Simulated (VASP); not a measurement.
Here is a VASP 6.6.1 calculation.

Contents of POSCAR:

```
CsH
1.0
   -0.0087379365      3.4951746170      3.4951746170
    3.4951746170     -0.0087379365      3.4951746170
    3.4864366805      3.4864366805      0.0000000000
Cs H
1 1
Direct
   -0.0004193539     -0.0004193539      0.0004193539
    0.2504193539      0.2504193539      0.2495806461
```

The input INCAR.step1:

```
PREC = Accurate
ENCUT = 520
ISMEAR = 0
SIGMA = 0.01
LREAL = False
LASPH = True
NELM = 80
NBANDS = 12
GGA = PE
ALGO = Normal
EDIFF = 1E-4
LWAVE = True
LCHARG = False
```

The input INCAR.step2:

```
PREC = Accurate
ENCUT = 520
EDIFF = 1E-6
ISMEAR = 0
SIGMA = 0.01
LREAL = False
LASPH = True
NELM = 80
ALGO = Normal
ISIF = 2
LWAVE = False
LCHARG = False
METAGGA = R2SCAN
LMIXTAU = True
NBANDS = 12
ISTART = 1
```

The input KPOINTS:

```
regular mesh
0
Gamma
  6 6 6
```

Potentials or basis: VASP PAW PBE potentials, release 64 (Cs_sv, H).

Command:

```sh
$ cat potpaw_PBE.64/Cs_sv/POTCAR potpaw_PBE.64/H/POTCAR > POTCAR
$ cp INCAR.step1 INCAR
$ mpirun -np 1 vasp_std > vasp.out
$ cp INCAR.step2 INCAR
$ mpirun -np 1 vasp_std > vasp.out
```

Task: Predict the band gap on the k mesh.

Result: 3.15 eV (least direct gap 3.18 eV).

Task: Estimate the pressure.

Result: 0.0 GPa.

Caveat: the cell differs from its parent crystal (shear xy strain -0.5%); the structure was generated, so it needn't be the stable form of CsH; the PAW data sets were made with another functional, which shifts forces and pressure a little; spin-orbit coupling is left out, which moves the levels of the heavy elements. A k mesh can miss the band edges.

The r2SCAN single point behind this (2 atoms in its input) took 83 s of wall time on one MPI rank of Intel Xeon 6975P-C (Granite Rapids). The host was shared, so the time is rough.
